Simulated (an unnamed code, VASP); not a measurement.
# One calculation of Al2O3, two programs

```
CELL_PARAMETERS angstrom
-7.21183 12.49125 0.00000
-14.42365 0.00000 0.00000
-2.40394 1.38792 4.37421
ATOMIC_POSITIONS crystal
Al 0.11737 0.11737 0.94366
Al 0.04930 0.04930 0.55634
Al 0.28404 0.28404 0.44366
Al 0.21596 0.21596 0.05634
Al 0.11737 0.45070 0.94366
Al 0.04930 0.38263 0.55634
Al 0.28404 0.61737 0.44366
Al 0.21596 0.54930 0.05634
Al 0.11737 0.78404 0.94366
Al 0.04930 0.71596 0.55634
Al 0.28404 0.95070 0.44366
Al 0.21596 0.88263 0.05634
Al 0.45070 0.11737 0.94366
Al 0.38263 0.04930 0.55634
Al 0.61737 0.28404 0.44366
Al 0.54930 0.21596 0.05634
Al 0.45070 0.45070 0.94366
Al 0.38263 0.38263 0.55634
Al 0.61737 0.61737 0.44366
Al 0.54930 0.54930 0.05634
Al 0.45070 0.78404 0.94366
Al 0.38263 0.71596 0.55634
Al 0.61737 0.95070 0.44366
Al 0.54930 0.88263 0.05634
Al 0.78404 0.11737 0.94366
Al 0.71596 0.04930 0.55634
Al 0.95070 0.28404 0.44366
Al 0.88263 0.21596 0.05634
Al 0.78404 0.45070 0.94366
Al 0.71596 0.38263 0.55634
Al 0.95070 0.61737 0.44366
Al 0.88263 0.54930 0.05634
Al 0.78404 0.78404 0.94366
Al 0.71596 0.71596 0.55634
Al 0.95070 0.95070 0.44366
Al 0.88263 0.88263 0.05634
O 0.08333 0.18538 0.25000
O 0.14795 0.01872 0.75000
O 0.18538 0.31462 0.25000
O 0.31462 0.08333 0.25000
O 0.01872 0.25000 0.75000
O 0.25000 0.14795 0.75000
O 0.08333 0.51872 0.25000
O 0.14795 0.35205 0.75000
O 0.18538 0.64795 0.25000
O 0.31462 0.41667 0.25000
O 0.01872 0.58333 0.75000
O 0.25000 0.48128 0.75000
O 0.08333 0.85205 0.25000
O 0.14795 0.68538 0.75000
O 0.18538 0.98128 0.25000
O 0.31462 0.75000 0.25000
O 0.01872 0.91667 0.75000
O 0.25000 0.81462 0.75000
O 0.41667 0.18538 0.25000
O 0.48128 0.01872 0.75000
O 0.51872 0.31462 0.25000
O 0.64795 0.08333 0.25000
O 0.35205 0.25000 0.75000
O 0.58333 0.14795 0.75000
O 0.41667 0.51872 0.25000
O 0.48128 0.35205 0.75000
O 0.51872 0.64795 0.25000
O 0.64795 0.41667 0.25000
O 0.35205 0.58333 0.75000
O 0.58333 0.48128 0.75000
O 0.41667 0.85205 0.25000
O 0.48128 0.68538 0.75000
O 0.51872 0.98128 0.25000
O 0.64795 0.75000 0.25000
O 0.35205 0.91667 0.75000
O 0.58333 0.81462 0.75000
O 0.75000 0.18538 0.25000
O 0.81462 0.01872 0.75000
O 0.85205 0.31462 0.25000
O 0.98128 0.08333 0.25000
O 0.68538 0.25000 0.75000
O 0.91667 0.14795 0.75000
O 0.75000 0.51872 0.25000
O 0.81462 0.35205 0.75000
O 0.85205 0.64795 0.25000
O 0.98128 0.41667 0.25000
O 0.68538 0.58333 0.75000
O 0.91667 0.48128 0.75000
O 0.75000 0.85205 0.25000
O 0.81462 0.68538 0.75000
O 0.85205 0.98128 0.25000
O 0.98128 0.75000 0.25000
O 0.68538 0.91667 0.75000
O 0.91667 0.81462 0.75000
```

Alike in both runs: functional PBE; k mesh 1 × 1 × 2; occupations fermi-dirac, width 0.01 eV; no spin polarisation.

The unnamed code relaxed the structure, and its values are those at the end. VASP's run is a single point on that final structure, the one shown.

|  | VASP | unnamed code |
| --- | --- | --- |
| version | VASP 6.6.1 | unnamed code |
| potentials or method | VASP PAW PBE potentials, release 64 (Al, O) | plane-wave PAW DFT |
| plane-wave cutoff (eV) | 600 | 420 |
| valence electrons in the cell | 432 | 432 |

|  | VASP | unnamed code | unnamed code less VASP |
| --- | --- | --- | --- |
| gap on the k mesh at the Fermi level (eV) | 5.85 | 5.86 | +0.005 |
| rms of the force components (eV/Å) | 0.009 | 0.007 | -0.0018 |

The functional is the same, so the differences come from potentials, cutoffs and numerics.

The k mesh is coarse, so the values compare programs but aren't converged.

Cost of the runs:

|  | unnamed code | VASP |
| --- | --- | --- |
| wall time | 6.3 s | not given |
| run on | 8 threads | 1 core |
| processor | Intel Xeon 6975P-C (Granite Rapids) | Intel Xeon 8259CL |
| launch command | `dft run input.yaml --threads 8 --pin off --max-ram 18841MiB --backend cpu --events-out ev --progress --plain --runs-dir out` | `mpirun -np 1 vasp_std > vasp.out` |

Each time is that of a single run on a host shared with other jobs, which can slow it. The unnamed code's time covers its whole relaxation, of 2 steps. The unnamed code was a development build. These times show the scale of the cost.
